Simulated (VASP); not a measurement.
Write the native input for VASP 6.6.1 that does the following.

| Property | Result |
| --- | --- |
| Task | relaxation of shape and atoms at fixed volume |
| Functional | PBE |
| Potentials or basis | VASP PAW PBE potentials, release 64 (Zr_sv, B) |
| Cutoff | 600 eV |
| k mesh | 15 × 15 × 12 |
| Occupations | gaussian, width 0.1 eV |
| Spin | no spin polarisation |
| Dipole correction | no |
| Further INCAR settings | ALGO = Normal; EDIFF = 1e-06; IBRION = 2; EDIFFG = -0.01; NSW = 50; ISIF = 4 |

The structure of ZrB2 lies in POSCAR:

```
ZrB2
1.0
    3.2687026204      0.0000000000      0.0000000000
   -1.6343513102      2.8307795067      0.0000000000
    0.0000000000      0.0000000000      3.6674554834
Zr B
1 2
Direct
    0.0000000000      0.0000000000      0.0000000000
    0.3333333333      0.6666666667      0.5000000000
    0.6666666667      0.3333333333      0.5000000000
```

These files were run (other wordings do the same):

INCAR

```
SYSTEM = ZrB2
  PREC = Accurate
  ENCUT = 600
  EDIFF = 1E-6
  ISMEAR = 0
  SIGMA = 0.1
  LREAL = .False.
  LASPH = .True.
  NELM = 100
  ALGO = Normal
  ISIF = 4
  LWAVE = .False.
  LCHARG = .False.
  GGA = PE
  IBRION = 2
  NSW = 50
  EDIFFG = -0.01
```

KPOINTS

```
Automatic mesh
0
Gamma
  15 15 12
  0 0 0
```

Potentials or basis: VASP PAW PBE potentials, release 64 (Zr_sv, B).

Command:

```sh
$ cat potpaw_PBE.64/Zr_sv/POTCAR potpaw_PBE.64/B/POTCAR > POTCAR
$ mpirun -np 1 vasp_std > vasp.out
```

Results of the run:

The energy gained by relaxing is 0.1 meV/atom. The ionic steps are 2 and the pressure after relaxing is -18.7 GPa. The band gap on the k mesh is zero (bands 9 and 10 overlap by 0.89 eV).

Wall time 50 s on 1 thread of AMD EPYC 9R45 96-Core Processor (Zen 5), with other jobs on the host, peak memory 0.22 GiB.
